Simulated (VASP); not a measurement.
# SiSb (F-43m) in VASP: single point with r2SCAN

Aim: the single point of SiSb with r2SCAN.

Program: VASP 6.6.1. These are calculated values, not measurements. Logs are shortened: lines on timing, memory, paths and dates and some standing lists are left out, and cuts for length are marked.

## 1. The cell of the first run

It takes space group F-43m (No. 216, cubic). The conventional cell has a = 5.518 Å, b = 5.518 Å, c = 5.518 Å, α = 90.00°, β = 90.00°, γ = 90.00°. Within 3.2 Å of Si (site symmetry -43m) lie 4 Sb at 2.39 Å. Sb (site symmetry -43m) has 4 Si at 2.39 Å within 3.2 Å.

## 2. Single point, r2SCAN

POSCAR reads:

```
SiSb
1.0
    0.0000000000      2.7591990000      2.7591990000
    2.7591990000      0.0000000000      2.7591990000
    2.7591990000      2.7591990000      0.0000000000
Si Sb
1 1
Direct
    0.0000000000      0.0000000000      0.0000000000
    0.2500000000      0.2500000000      0.2500000000
```

INCAR.step1 reads:

```
PREC = Accurate
ENCUT = 550
ISMEAR = 0
SIGMA = 0.0866
LREAL = False
LASPH = True
NELM = 120
NBANDS = 12
GGA = PE
ALGO = Normal
EDIFF = 1E-5
LWAVE = True
LCHARG = False
GGA_COMPAT = False
```

INCAR.step2 reads:

```
PREC = Accurate
ENCUT = 550
EDIFF = 1E-6
ISMEAR = 0
SIGMA = 0.0866
LREAL = False
LASPH = True
NELM = 120
ALGO = Normal
ISIF = 2
LWAVE = False
LCHARG = False
METAGGA = R2SCAN
LMIXTAU = True
NBANDS = 12
ISTART = 1
GGA_COMPAT = False
```

KPOINTS reads:

```
Automatic mesh
0
Gamma
  11 11 11
```

Potentials or basis: VASP PAW PBE potentials, release 64 (Si, Sb).

The run is started by

```console
$ cat potpaw_PBE.64/Si/POTCAR potpaw_PBE.64/Sb/POTCAR > POTCAR
$ cp INCAR.step1 INCAR
$ mpirun -np 1 vasp_std > vasp.out
$ cp INCAR.step2 INCAR
$ mpirun -np 1 vasp_std > vasp.out
```

OUTCAR:

```text
PREC = Accurate
   ENCUT = 550
   EDIFF = 1E-6
   ISMEAR = 0
   LREAL = False
   LASPH = True
   NELM = 120
   ISIF = 2
   METAGGA = R2SCAN
   ISTART = 1

 ion  position               nearest neighbor table
   1  0.000  0.000  0.000-   2 2.39   2 2.39   2 2.39   2 2.39
   2  0.250  0.250  0.250-   1 2.39   1 2.39   1 2.39   1 2.39

  LATTYP: Found a face centered cubic cell.
 ALAT       =     5.5183980000

  Lattice vectors:

 A1 = (   0.0000000000,   2.7591990000,   2.7591990000)
 A2 = (   2.7591990000,   0.0000000000,   2.7591990000)
 A3 = (   2.7591990000,   2.7591990000,   0.0000000000)

Analysis of symmetry for initial positions (statically):
=====================================================================
 Subroutine PRICEL returns:
 Original cell was already a primitive cell.

 Routine SETGRP: Setting up the symmetry group for a
 face centered cubic supercell.

 Subroutine GETGRP returns: Found 24 space group operations
 (whereof 24 operations were pure point group operations)
 out of a pool of 48 trial point group operations.

The static configuration has the point symmetry T_d .

Analysis of symmetry for dynamics (positions and initial velocities):
=====================================================================
 Subroutine PRICEL returns:
 Original cell was already a primitive cell.

 Routine SETGRP: Setting up the symmetry group for a
 face centered cubic supercell.

 Subroutine GETGRP returns: Found 24 space group operations
 (whereof 24 operations were pure point group operations)
 out of a pool of 48 trial point group operations.

The dynamic configuration has the point symmetry T_d .

 Subroutine INISYM returns: Found 24 space group operations
 (whereof 24 operations are pure point group operations),
 and found     1 'primitive' translations

----------------------------------------------------------------------------------------

                                     Primitive cell

  volume of cell :      42.0126

  direct lattice vectors                    reciprocal lattice vectors
     0.000000000  2.759199000  2.759199000    -0.181212011  0.181212011  0.181212011
     2.759199000  0.000000000  2.759199000     0.181212011 -0.181212011  0.181212011
     2.759199000  2.759199000  0.000000000     0.181212011  0.181212011 -0.181212011

  length of vectors
     3.902096647  3.902096647  3.902096647     0.313868410  0.313868410  0.313868410

  position of ions in fractional coordinates (direct lattice)
     0.000000000  0.000000000  0.000000000
     0.250000000  0.250000000  0.250000000

  ion indices of the primitive-cell ions
   primitive index   ion index
                 1           1
                 2           2

----------------------------------------------------------------------------------------

 KPOINTS: Automatic mesh

Automatic generation of k-mesh.
 Grid dimensions read from file:
 generate k-points for:   11   11   11

 Generating k-lattice:

  Cartesian coordinates                     Fractional coordinates (reciprocal lattice)
    -0.016473819  0.016473819  0.016473819     0.090909091  0.000000000  0.000000000
     0.016473819 -0.016473819  0.016473819     0.000000000  0.090909091  0.000000000
     0.016473819  0.016473819 -0.016473819     0.000000000  0.000000000  0.090909091

  Length of vectors
     0.028533492  0.028533492  0.028533492

  Shift w.r.t. Gamma in fractional coordinates (k-lattice)
     0.000000000  0.000000000  0.000000000

 Subroutine IBZKPT returns following result:
 ===========================================

 Found     56 irreducible k-points:

 Following reciprocal coordinates:
            Coordinates               Weight
  0.000000  0.000000  0.000000      1.000000
  0.090909  0.000000  0.000000      8.000000
  0.181818  0.000000  0.000000      8.000000
  0.272727  0.000000  0.000000      8.000000
  0.363636  0.000000  0.000000      8.000000
  0.454545  0.000000  0.000000      8.000000
[... 16 lines left out ...]
 -0.272727  0.181818  0.000000     24.000000
 -0.181818  0.181818  0.000000     12.000000
 [... further k-points ...]
   k-points           NKPTS =     56   k-points in BZ     NKDIM =     56   number of bands    NBANDS=     12
   number of dos      NEDOS =    301   number of ions     NIONS =      2
   total plane-waves  NPLWV =  27000
   dimension x,y,z NGX =    30 NGY =   30 NGZ =   30
   dimension x,y,z NGXF=    60 NGYF=   60 NGZF=   60
   ions per type =               1   1
   NGX,Y,Z   is equivalent  to a cutoff of  12.78, 12.78, 12.78 a.u.
   NGXF,Y,Z  is equivalent  to a cutoff of  25.56, 25.56, 25.56 a.u.
 SYSTEM =  unknown system
   PREC   = accura    normal or accurate (medium, high low for compatibility)
   ISTART =      1    job   : 0-new  1-cont  2-samecut
   ICHARG =      0    charge: 1-file 2-atom 10-const
   ISPIN  =      1    spin polarized calculation?
   LNONCOLLINEAR =      F non collinear calculations
   LSORBIT =      F    spin-orbit coupling
   LASPH  =      T    aspherical Exc in radial PAW
   ENCUT  =  550.0 eV  40.42 Ry    6.36 a.u.   7.46  7.46  7.46*2*pi/ulx,y,z
   NELM   =    120;   NELMIN=  2; NELMDL=  0     # of ELM steps
   EDIFF  = 0.1E-05   stopping-criterion for ELM
   LREAL  =      F    real-space projection
   EDIFFG = 0.1E-04   stopping-criterion for IOM
   NSW    =      0    number of steps for IOM
   IBRION =     -1    ionic relax: 0-MD 1-quasi-New 2-CG
   NFREE  =      0    steps in history (QN), initial steepest desc. (CG)
   ISIF   =      2    stress and relaxation
   ISYM   =      2    0-nonsym 1-usesym 2-fastsym
   POTIM  = 0.5000    time-step for ionic-motion
   TEBEG  =    0.0;   TEEND  =   0.0 temperature during run
   PSTRESS=    0.0 pullay stress
   NELECT =       9.0000    total number of electrons
   NUPDOWN=      -1.0000    fix difference up-down
   EMIN   =  10.00;   EMAX   =-10.00  energy-range for DOS
   EFERMI =   0.00;   METHOD = LEGACY
   ISMEAR =     0;   SIGMA  =   0.09  broadening in eV -4-tet -1-fermi 0-gaus
   EFERMI_NEDOS =   21; number of points for ismear=-14 and -15
   IALGO  =     38    algorithm
   IMIX   =      4    mixing-type and parameters
     AMIX     =   0.40;   BMIX     =  1.00
     AMIX_MAG =   1.60;   BMIX_MAG =  1.00
  volume/ion in A,a.u.               =      21.01       141.76
  Fermi-wavevector in a.u.,A,eV,Ry     =   0.979556  1.851093 13.055200  0.959530
  Thomas-Fermi vector in A             =   2.110418
   LORBIT       =      0    0 simple, 1 ext, 2 COOP (PROOUT), +10 PAW based schemes
   METAGGA = R2SCAN    functional components
   LHFCALC =     F    Hartree Fock is set to
   AEXX    =    0.0000 exact exchange contribution
   IVDW    =     0    specifies the selected vdW correction
   LEPSILON=     F    determine dielectric tensor
   LRPA    =     F    only Hartree local field effects (RPA)
 non-spin polarized calculation
 Gauss-broadening in eV      SIGMA  =   0.09
  energy-cutoff  :      550.00
  volume of cell :       42.01
 maximum number of plane-waves:      1247
 NGX is ok and might be reduce to    30

 number of electron       9.0000000 magnetization

 Free energy of the ion-electron system (eV)
  ---------------------------------------------------
  ext. energy  EPLUGINS =         0.00000000
  ---------------------------------------------------
  free energy    TOTEN  =       -32.15639469 eV

  energy without entropy =      -32.15107039  energy(sigma->0) =      -32.15373254

 E-fermi :   9.9183     XC(G=0): -10.6788

 val. band max:        9.9101764104   @ k =   0.0909   0.0909   0.0000
 cond. band min:       9.9587377447   @ k =   0.4545   0.2727   0.0909
 fundamental gap:      0.0485613343
 Fermi energy:         9.9183197653

 k-point     1 :       0.0000    0.0000    0.0000
  band No.  band energies     occupation
      1      -6.1762      2.00000
      2       7.4692      2.00000
      3       7.4692      2.00000
      4       7.4692      2.00000
      5      10.2555      0.00000
      6      10.2555      0.00000
      7      10.2555      0.00000
      8      10.5899      0.00000
      9      15.5181      0.00000
     10      16.4589      0.00000
     11      16.4589      0.00000
     12      18.8736      0.00000

 k-point     2 :       0.0909    0.0000    0.0000
  band No.  band energies     occupation
      1      -6.0606      2.00000
      2       6.2710      2.00000
      3       7.2522      2.00000
      4       7.2522      2.00000
      5      10.1931      0.00001
      6      10.5430      0.00000
      7      10.5430      0.00000
      8      11.6374      0.00000
      9      16.0185      0.00000
     10      16.0185      0.00000
     11      16.0214      0.00000
     12      18.5160      0.00000

 k-point     3 :       0.1818    0.0000    0.0000
  band No.  band energies     occupation
      1      -5.7186      2.00000
      2       4.3294      2.00000
      3       6.8121      2.00000
      4       6.8121      2.00000
      5       9.8625      1.63804
      6      11.1011      0.00000
      7      11.1011      0.00000
      8      13.4054      0.00000
      9      15.5497      0.00000
     10      15.5497      0.00000
     11      16.7601      0.00000
     12      18.5831      0.00000

 k-point     4 :       0.2727    0.0000    0.0000
  band No.  band energies     occupation
      1      -5.1700      2.00000
      2       2.4509      2.00000
      3       6.3898      2.00000
      4       6.3898      2.00000
      5       9.5283      2.00000
      6      11.4538      0.00000
      7      11.4538      0.00000
      8      14.9886      0.00000
      9      15.7562      0.00000
     10      15.7562      0.00000
     11      16.5681      0.00000
     12      20.4911      0.00000

 k-point     5 :       0.3636    0.0000    0.0000
  band No.  band energies     occupation
      1      -4.4769      2.00000
      2       0.8360      2.00000
      3       6.0819      2.00000
      4       6.0819      2.00000
      5       9.2836      2.00000
      6      11.4771      0.00000
      7      11.4771      0.00000
      8      15.4334      0.00000
      9      16.7405      0.00000
     10      16.7405      0.00000
     11      17.4203      0.00000
     12      22.4330      0.00000
[... 228 lines left out ...]
      1      -3.3633      2.00000
      2      -0.2577      2.00000
      3       3.8570      2.00000
      4       5.2650      2.00000
      5       9.8518      1.72297
      6      12.2649      0.00000
      7      12.7962      0.00000
      8      15.0011      0.00000
      9      17.2776      0.00000
     10      17.7845      0.00000
     11      19.2329      0.00000
     12      21.2723      0.00000

 k-point    22 :      -0.3636    0.1818    0.0000
  band No.  band energies     occupation
      1      -3.6424      2.00000
      2       0.1672      2.00000
      3       3.6922      2.00000
      4       5.5898      2.00000
      5      10.0881      0.00556
      6      12.2786      0.00000
      7      12.5026      0.00000
      8      15.6872      0.00000
      9      16.1657      0.00000
     10      17.0432      0.00000
     11      19.0264      0.00000
     12      21.8987      0.00000

 k-point    23 :      -0.2727    0.1818    0.0000
  band No.  band energies     occupation
      1      -4.3303      2.00000
      2       1.3664      2.00000
      3       3.7998      2.00000
      4       6.0535      2.00000
      5      10.4237      0.00000
      6      12.1382      0.00000
      7      12.3875      0.00000
      8      14.2391      0.00000
      9      14.9835      0.00000
     10      18.2356      0.00000
     11      19.7467      0.00000
     12      20.3185      0.00000

 k-point    24 :      -0.1818    0.1818    0.0000
  band No.  band energies     occupation
      1      -4.9799      2.00000
      2       2.6900      2.00000
      3       4.3556      2.00000
      4       6.5585      2.00000
      5      10.6909      0.00000
      6      11.5504      0.00000
      7      12.1012      0.00000
      8      13.4703      0.00000
      9      14.5777      0.00000
     10      18.2156      0.00000
     11      18.6142      0.00000
     12      19.5022      0.00000

 [... further k-points ...]

------------------------ aborting loop because EDIFF is reached ----------------------------------------

  FORCE on cell =-STRESS in cart. coord.  units (eV):
  Direction    XX          YY          ZZ          XY          YZ          ZX
  --------------------------------------------------------------------------------------
  -------------------------------------------------------------------------------------
  Total        8.1143484      8.1143484      8.1143484      0.0000000     -0.0000000     -0.0000000
  in kB      309.4462064    309.4462064    309.4462064      0.0000000     -0.0000000     -0.0000000
  external PRESSURE =     309.4462064 kB  Pullay stress =       0.0000000 kB

 VOLUME and BASIS-vectors are now :
 -----------------------------------------------------------------------------
  energy-cutoff  :      550.00
  volume of cell :       42.01
      direct lattice vectors                 reciprocal lattice vectors
     0.000000000  2.759199000  2.759199000    -0.181212011  0.181212011  0.181212011
     2.759199000  0.000000000  2.759199000     0.181212011 -0.181212011  0.181212011
     2.759199000  2.759199000  0.000000000     0.181212011  0.181212011 -0.181212011

 POSITION                                       TOTAL-FORCE (eV/Angst)
 -----------------------------------------------------------------------------------
      0.00000      0.00000      0.00000         0.000000     -0.000000     -0.000000
      1.37960      1.37960      1.37960        -0.000000      0.000000      0.000000
 -----------------------------------------------------------------------------------
    total drift:                               -0.000000     -0.000000     -0.000000

  FREE ENERGIE OF THE ION-ELECTRON SYSTEM (eV)
  ---------------------------------------------------
  free  energy   TOTEN  =       -32.1563946896 eV

  energy  without entropy=      -32.1510703904  energy(sigma->0) =      -32.15373254
```

It took 2 min on 1 thread of Intel Xeon (Emerald Rapids), shared host; peak memory 0.19 GiB.

Results:

```yaml
Free_energy: -32.1564 eV
Pressure: 30.9 GPa
Band_gap_on_the_k_mesh: zero (an odd number of electrons rules out a gap without spin polarisation)
```

Caveat: the cell stands under pressure; the PAW data sets were made with another functional, which shifts forces and pressure a little; spin-orbit coupling is left out, which moves the levels of the heavy elements; an odd number of electrons without spin polarisation forces a metal; a magnetic or distorted state may lie lower.

The gap in the log of VASP goes by the Fermi energy; the results here count the filled bands.